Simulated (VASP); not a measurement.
# Na (Fm-3m) in VASP: further runs

Runs on Na. Level: PBE. Tasks: single point, relaxation of cell and atoms.

Everything below comes from runs of VASP 6.6.1. Logs are shortened: lines on timing, memory, paths and dates and some standing lists are left out, and cuts for length are marked.

## 1. The cell of the first run

The structure is cubic, space group Fm-3m (No. 225). The conventional cell has a = 5.281 Å, b = 5.281 Å, c = 5.281 Å, α = 90.00°, β = 90.00°, γ = 90.00°. Na (site symmetry m-3m) has 12 Na at 3.73 Å within 4.9 Å.

This isn't the form of Na at room conditions, which is bcc.

## 2. Single point, PBE

INCAR reads:

```
ALGO = Normal
EDIFF = 1E-6
ENCUT = 520
GGA = PE
ISIF = 2
ISMEAR = 0
LASPH = T
LCHARG = T
LELF = T
LREAL = F
LVHAR = T
LWAVE = F
NBANDS = 10
NELM = 80
PREC = Accurate
SIGMA = 0.1
```

KPOINTS reads:

```
k-points
0
Gamma
  14 14 14
```

POSCAR reads:

```
Na
1.0
    0.0000000000      2.6407232948      2.6407232948
    2.6407232948      0.0000000000      2.6407232948
    2.6407232948      2.6407232948      0.0000000000
Na
1
Direct
    0.0000000000      0.0000000000      0.0000000000
```

Potentials or basis: VASP PAW PBE potentials, release 64 (Na_pv).

Launch:

```console
$ cat potpaw_PBE.64/Na_pv/POTCAR > POTCAR
$ mpirun -np 1 vasp_std > vasp.out
```

OUTCAR:

```text
EDIFF = 1E-6
   ENCUT = 520
   GGA = PE
   ISIF = 2
   ISMEAR = 0
   LASPH = T
   LREAL = F
   NELM = 80
   PREC = Accurate

 ion  position               nearest neighbor table
   1  0.000  0.000  0.000-

  LATTYP: Found a face centered cubic cell.
 ALAT       =     5.2814465896

  Lattice vectors:

 A1 = (   0.0000000000,   2.6407232948,   2.6407232948)
 A2 = (   2.6407232948,   0.0000000000,   2.6407232948)
 A3 = (   2.6407232948,   2.6407232948,   0.0000000000)

Analysis of symmetry for initial positions (statically):
=====================================================================
 Subroutine PRICEL returns:
 Original cell was already a primitive cell.

 Routine SETGRP: Setting up the symmetry group for a
 face centered cubic supercell.

 Subroutine GETGRP returns: Found 48 space group operations
 (whereof 48 operations were pure point group operations)
 out of a pool of 48 trial point group operations.

The static configuration has the point symmetry O_h .

Analysis of symmetry for dynamics (positions and initial velocities):
=====================================================================
 Subroutine PRICEL returns:
 Original cell was already a primitive cell.

 Routine SETGRP: Setting up the symmetry group for a
 face centered cubic supercell.

 Subroutine GETGRP returns: Found 48 space group operations
 (whereof 48 operations were pure point group operations)
 out of a pool of 48 trial point group operations.

The dynamic configuration has the point symmetry O_h .

 Subroutine INISYM returns: Found 48 space group operations
 (whereof 48 operations are pure point group operations),
 and found     1 'primitive' translations

----------------------------------------------------------------------------------------

                                     Primitive cell

  volume of cell :      36.8297

  direct lattice vectors                    reciprocal lattice vectors
     0.000000000  2.640723295  2.640723295    -0.189342064  0.189342064  0.189342064
     2.640723295  0.000000000  2.640723295     0.189342064 -0.189342064  0.189342064
     2.640723295  2.640723295  0.000000000     0.189342064  0.189342064 -0.189342064

  length of vectors
     3.734546698  3.734546698  3.734546698     0.327950075  0.327950075  0.327950075

  position of ions in fractional coordinates (direct lattice)
     0.000000000  0.000000000  0.000000000

  ion indices of the primitive-cell ions
   primitive index   ion index
                 1           1

----------------------------------------------------------------------------------------

 KPOINTS: k-points

Automatic generation of k-mesh.
 Grid dimensions read from file:
 generate k-points for:   14   14   14

 Generating k-lattice:

  Cartesian coordinates                     Fractional coordinates (reciprocal lattice)
    -0.013524433  0.013524433  0.013524433     0.071428571  0.000000000  0.000000000
     0.013524433 -0.013524433  0.013524433     0.000000000  0.071428571  0.000000000
     0.013524433  0.013524433 -0.013524433     0.000000000  0.000000000  0.071428571

  Length of vectors
     0.023425005  0.023425005  0.023425005

  Shift w.r.t. Gamma in fractional coordinates (k-lattice)
     0.000000000  0.000000000  0.000000000

 Subroutine IBZKPT returns following result:
 ===========================================

 Found    104 irreducible k-points:

 Following reciprocal coordinates:
            Coordinates               Weight
  0.000000  0.000000  0.000000      1.000000
  0.071429  0.000000  0.000000      8.000000
  0.142857  0.000000  0.000000      8.000000
  0.214286  0.000000  0.000000      8.000000
  0.285714  0.000000  0.000000      8.000000
  0.357143  0.000000  0.000000      8.000000
[... 16 lines left out ...]
  0.214286  0.142857  0.000000     24.000000
  0.285714  0.142857  0.000000     24.000000
 [... further k-points ...]
   k-points           NKPTS =    104   k-points in BZ     NKDIM =    104   number of bands    NBANDS=     10
   number of dos      NEDOS =    301   number of ions     NIONS =      1
   total plane-waves  NPLWV =  21952
   dimension x,y,z NGX =    28 NGY =   28 NGZ =   28
   dimension x,y,z NGXF=    56 NGYF=   56 NGZF=   56
   ions per type =               1
   NGX,Y,Z   is equivalent  to a cutoff of  12.46, 12.46, 12.46 a.u.
   NGXF,Y,Z  is equivalent  to a cutoff of  24.93, 24.93, 24.93 a.u.
 SYSTEM =  unknown system
   PREC   = accura    normal or accurate (medium, high low for compatibility)
   ISTART =      0    job   : 0-new  1-cont  2-samecut
   ICHARG =      2    charge: 1-file 2-atom 10-const
   ISPIN  =      1    spin polarized calculation?
   LNONCOLLINEAR =      F non collinear calculations
   LSORBIT =      F    spin-orbit coupling
   LASPH  =      T    aspherical Exc in radial PAW
   ENCUT  =  520.0 eV  38.22 Ry    6.18 a.u.   6.94  6.94  6.94*2*pi/ulx,y,z
   NELM   =     80;   NELMIN=  2; NELMDL= -5     # of ELM steps
   EDIFF  = 0.1E-05   stopping-criterion for ELM
   LREAL  =      F    real-space projection
   EDIFFG = 0.1E-04   stopping-criterion for IOM
   NSW    =      0    number of steps for IOM
   IBRION =     -1    ionic relax: 0-MD 1-quasi-New 2-CG
   NFREE  =      0    steps in history (QN), initial steepest desc. (CG)
   ISIF   =      2    stress and relaxation
   ISYM   =      2    0-nonsym 1-usesym 2-fastsym
   POTIM  = 0.5000    time-step for ionic-motion
   TEBEG  =    0.0;   TEEND  =   0.0 temperature during run
   PSTRESS=    0.0 pullay stress
   NELECT =       7.0000    total number of electrons
   NUPDOWN=      -1.0000    fix difference up-down
   EMIN   =  10.00;   EMAX   =-10.00  energy-range for DOS
   EFERMI =   0.00;   METHOD = LEGACY
   ISMEAR =     0;   SIGMA  =   0.10  broadening in eV -4-tet -1-fermi 0-gaus
   EFERMI_NEDOS =   21; number of points for ismear=-14 and -15
   IALGO  =     38    algorithm
   IMIX   =      4    mixing-type and parameters
     AMIX     =   0.40;   BMIX     =  1.00
     AMIX_MAG =   1.60;   BMIX_MAG =  1.00
  volume/ion in A,a.u.               =      36.83       248.54
  Fermi-wavevector in a.u.,A,eV,Ry     =   0.941256  1.778717 12.054267  0.885964
  Thomas-Fermi vector in A             =   2.068749
   LORBIT       =      0    0 simple, 1 ext, 2 COOP (PROOUT), +10 PAW based schemes
   GGA     = PE    functional components
   LHFCALC =     F    Hartree Fock is set to
   AEXX    =    0.0000 exact exchange contribution
   IVDW    =     0    specifies the selected vdW correction
   LEPSILON=     F    determine dielectric tensor
   LRPA    =     F    only Hartree local field effects (RPA)
 non-spin polarized calculation
 Gauss-broadening in eV      SIGMA  =   0.10
  energy-cutoff  :      520.00
  volume of cell :       36.83
 maximum number of plane-waves:      1010
   NGX = 13   NGY = 13   NGZ = 13

 number of electron       6.9999996 magnetization

 Free energy of the ion-electron system (eV)
  ---------------------------------------------------
  ext. energy  EPLUGINS =         0.00000000
  ---------------------------------------------------
  free energy    TOTEN  =        -1.31412599 eV

  energy without entropy =       -1.31180660  energy(sigma->0) =       -1.31296630

 E-fermi :   0.3378     XC(G=0):  -6.5189

 val. band max:        0.2575121852   @ k =   0.5000   0.3571   0.1429
 cond. band min:       0.3637570871   @ k =   0.5000   0.2857   0.0714
 fundamental gap:      0.1062449019
 Fermi energy:         0.3377595224

 k-point     1 :       0.0000    0.0000    0.0000
  band No.  band energies     occupation
      1     -24.5447      2.00000
      2     -24.5446      2.00000
      3     -24.5446      2.00000
      4      -2.9452      2.00000
      5      11.4810      0.00000
      6      11.4810      0.00000
      7      11.4810      0.00000
      8      12.5844      0.00000
      9      13.0742      0.00000
     10      13.0742      0.00000

 k-point     2 :       0.0714    0.0000    0.0000
  band No.  band energies     occupation
      1     -24.5464      2.00000
      2     -24.5449      2.00000
      3     -24.5449      2.00000
      4      -2.8598      2.00000
      5      10.1597      0.00000
      6      11.3039      0.00000
      7      11.3039      0.00000
      8      12.6640      0.00000
      9      13.3846      0.00000
     10      13.3846      0.00000

 k-point     3 :       0.1429    0.0000    0.0000
  band No.  band energies     occupation
      1     -24.5514      2.00000
      2     -24.5456      2.00000
      3     -24.5456      2.00000
      4      -2.6045      2.00000
      5       8.4002      0.00000
      6      10.9884      0.00000
      7      10.9884      0.00000
      8      12.3080      0.00000
      9      14.0244      0.00000
     10      14.0244      0.00000

 k-point     4 :       0.2143    0.0000    0.0000
  band No.  band energies     occupation
      1     -24.5586      2.00000
      2     -24.5466      2.00000
      3     -24.5466      2.00000
      4      -2.1818      2.00000
      5       6.7001      0.00000
      6      10.7210      0.00000
      7      10.7211      0.00000
      8      11.9708      0.00000
      9      13.5556      0.00000
     10      13.5556      0.00000
[... 222 lines left out ...]
 k-point    22 :       0.1429    0.1429    0.0000
  band No.  band energies     occupation
      1     -24.5512      2.00000
      2     -24.5471      2.00000
      3     -24.5471      2.00000
      4      -2.4914      2.00000
      5       9.3491      0.00000
      6       9.8309      0.00000
      7       9.8309      0.00000
      8      11.1830      0.00000
      9      12.8686      0.00000
     10      15.5346      0.00000

 k-point    23 :       0.2143    0.1429    0.0000
  band No.  band energies     occupation
      1     -24.5559      2.00000
      2     -24.5484      2.00000
      3     -24.5480      2.00000
      4      -2.1817      2.00000
      5       7.9850      0.00000
      6       9.4425      0.00000
      7       9.7206      0.00000
      8      10.7931      0.00000
      9      12.3955      0.00000
     10      15.3781      0.00000

 k-point    24 :       0.2857    0.1429    0.0000
  band No.  band energies     occupation
      1     -24.5624      2.00000
      2     -24.5496      2.00000
      3     -24.5492      2.00000
      4      -1.7068      2.00000
      5       6.3855      0.00000
      6       9.1890      0.00000
      7       9.3296      0.00000
      8      10.4854      0.00000
      9      12.8781      0.00000
     10      15.1611      0.00000

 [... further k-points ...]
[... 5 lines left out ...]
  --------------------------------------------------------------------------------------
  -------------------------------------------------------------------------------------
  Total        0.0009058      0.0009058      0.0009058      0.0000000     -0.0000000      0.0000000
  in kB        0.0394037      0.0394037      0.0394037      0.0000000     -0.0000000      0.0000000
  external PRESSURE =       0.0394037 kB  Pullay stress =       0.0000000 kB

 VOLUME and BASIS-vectors are now :
 -----------------------------------------------------------------------------
  energy-cutoff  :      520.00
  volume of cell :       36.83
      direct lattice vectors                 reciprocal lattice vectors
     0.000000000  2.640723295  2.640723295    -0.189342064  0.189342064  0.189342064
     2.640723295  0.000000000  2.640723295     0.189342064 -0.189342064  0.189342064
     2.640723295  2.640723295  0.000000000     0.189342064  0.189342064 -0.189342064

 POSITION                                       TOTAL-FORCE (eV/Angst)
 -----------------------------------------------------------------------------------
      0.00000      0.00000      0.00000         0.000000      0.000000      0.000000
 -----------------------------------------------------------------------------------
    total drift:                               -0.000000     -0.000000     -0.000000

  FREE ENERGIE OF THE ION-ELECTRON SYSTEM (eV)
  ---------------------------------------------------
  free  energy   TOTEN  =        -1.3141259931 eV

  energy  without entropy=       -1.3118065986  energy(sigma->0) =       -1.31296630
```

It took 12 s on 1 thread of AMD EPYC 9R45 (Zen 5), shared host; peak memory 0.14 GiB.

Results:

```yaml
Free_energy: -1.3141 eV
Pressure: 0.0 GPa
Band_gap_on_the_k_mesh: zero (an odd number of electrons rules out a gap without spin polarisation)
```

Levels at points of the mesh, in eV from the Fermi level:
| k point | band 1 | band 2 | band 3 | band 4 | band 5 | band 6 | band 7 | band 8 |
| --- | --- | --- | --- | --- | --- | --- | --- | --- |
| (0.00, 0.00, 0.00) | -24.88 | -24.88 | -24.88 | -3.28 | 11.14 | 11.14 | 11.14 | 12.25 |
| (0.50, 0.00, 0.00) | -24.92 | -24.89 | -24.89 | 0.56 | 0.98 | 10.17 | 10.17 | 11.25 |
| (0.50, 0.50, 0.00) | -24.92 | -24.90 | -24.90 | 1.79 | 2.33 | 6.30 | 7.18 | 7.18 |

## 3. Relaxation of cell and atoms, PBE

INCAR reads:

```
SYSTEM = Na
  PREC = Accurate
  ENCUT = 600
  EDIFF = 1E-6
  ISMEAR = 0
  SIGMA = 0.1
  LREAL = .FALSE.
  LASPH = .TRUE.
  NELM = 80
  ALGO = Fast
  ISIF = 3
  LWAVE = .FALSE.
  LCHARG = .FALSE.
  GGA = PE
  IBRION = 2
  NSW = 80
  EDIFFG = -0.01
```

KPOINTS reads:

```
Automatic mesh
0
G
  14 14 14
  0 0 0
```

POSCAR is that of step 2.

Potentials or basis: VASP PAW PBE potentials, release 64 (Na_pv).

Launch:

```console
$ cat potpaw_PBE.64/Na_pv/POTCAR > POTCAR
$ mpirun -np 1 vasp_std > vasp.out
```

It took 18 s on 1 thread of AMD EPYC 9R45 (Zen 5), shared host; peak memory 0.14 GiB.

It converged, with:

| Property | Result |
| --- | --- |
| Free energy | -1.3141 eV |
| Relaxed volume | 36.89 Å³/atom |
| Relaxed cell | a = 3.737 Å, b = 3.737 Å, c = 3.737 Å, α = 60.00°, β = 60.00°, γ = 60.00° |
| Space group after relaxing (to 0.1 Å) | Fm-3m (No. 225) |
| Energy gained by relaxing | 0.0 meV/atom |
| Ionic steps | 2 |
| Pressure after relaxing | 0.0 GPa |
| Band gap on the k mesh | zero (an odd number of electrons rules out a gap without spin polarisation) |

Final structure:
```cif
data_structure
_symmetry_space_group_name_H-M 'P 1'
_symmetry_Int_Tables_number 1
_cell_length_a 3.7367
_cell_length_b 3.7367
_cell_length_c 3.7367
_cell_angle_alpha 60.000
_cell_angle_beta 60.000
_cell_angle_gamma 60.000
_cell_volume 36.89
loop_
_atom_site_label
_atom_site_type_symbol
_atom_site_fract_x
_atom_site_fract_y
_atom_site_fract_z
_atom_site_occupancy
Na1 Na 0.00000 0.00000 0.00000 1
```

Levels at points of the mesh, in eV from the Fermi level:
```
           k point  band 1  band 2  band 3  band 4  band 5  band 6  band 7
(0.00, 0.00, 0.00)  -24.88  -24.88  -24.88   -3.28   11.13   11.13   11.13
(0.50, 0.00, 0.00)  -24.92  -24.89  -24.89    0.56    0.98   10.17   10.17
(0.50, 0.50, 0.00)  -24.92  -24.90  -24.90    1.79    2.33    6.29    7.18
```

The gap in the log of VASP goes by the Fermi energy; the results here count the filled bands.